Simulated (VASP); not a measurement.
Input of a VASP 6.6.1 run:

INCAR

```
ALGO = Normal
EDIFF = 1E-6
ENCUT = 500
GGA = PE
GGA_COMPAT = F
ISIF = 2
ISMEAR = 0
LASPH = T
LCHARG = F
LREAL = Auto
LWAVE = F
NBANDS = 166
NELM = 120
PREC = Accurate
SIGMA = 0.01
```

File KPOINTS:

```
k-points
0
Gamma
  1 1 1
```

File POSCAR:

```
GaAs
1.0
   -5.6649742041      5.6649742041     -5.6649742041
    5.6649742041      5.6649742041      5.6649742041
    5.6649742041     -5.6649742041     -5.6649742041
Ga As
16 16
Direct
    0.0000000000      0.0000000000      0.0000000000
    0.0000000000      0.2500000000      0.7500000000
    0.0000000000      0.5000000000      0.5000000000
    0.0000000000      0.7500000000      0.2500000000
    0.2500000000      0.0000000000      0.7500000000
    0.2500000000      0.2500000000      0.5000000000
    0.2500000000      0.5000000000      0.2500000000
    0.2500000000      0.7500000000      0.0000000000
    0.5000000000      0.0000000000      0.5000000000
    0.5000000000      0.2500000000      0.2500000000
    0.5000000000      0.5000000000      0.0000000000
    0.5000000000      0.7500000000      0.7500000000
    0.7500000000      0.0000000000      0.2500000000
    0.7500000000      0.2500000000      0.0000000000
    0.7500000000      0.5000000000      0.7500000000
    0.7500000000      0.7500000000      0.5000000000
    0.0000000000      0.0000000000      0.7500000000
    0.0000000000      0.2500000000      0.5000000000
    0.0000000000      0.5000000000      0.2500000000
    0.0000000000      0.7500000000      0.0000000000
    0.2500000000      0.0000000000      0.5000000000
    0.2500000000      0.2500000000      0.2500000000
    0.2500000000      0.5000000000      0.0000000000
    0.2500000000      0.7500000000      0.7500000000
    0.5000000000      0.0000000000      0.2500000000
    0.5000000000      0.2500000000      0.0000000000
    0.5000000000      0.5000000000      0.7500000000
    0.5000000000      0.7500000000      0.5000000000
    0.7500000000      0.0000000000      0.0000000000
    0.7500000000      0.2500000000      0.7500000000
    0.7500000000      0.5000000000      0.5000000000
    0.7500000000      0.7500000000      0.2500000000
```

Potentials or basis: VASP PAW PBE potentials, release 64 (Ga_d, As).

Run with:

```bash
$ cat potpaw_PBE.64/Ga_d/POTCAR potpaw_PBE.64/As/POTCAR > POTCAR
$ mpirun -np 1 vasp_gam > vasp.out
```

**Question.** Predict the pressure.

**Answer.** 3.2 GPa.

Caveat: the k points lie up to 0.78 Å⁻¹ apart.

Cost: the PBE single point behind this (32 atoms in its input) needed 3.9 min of wall time on one MPI rank of Intel Xeon 8481C. The host was shared with other jobs.
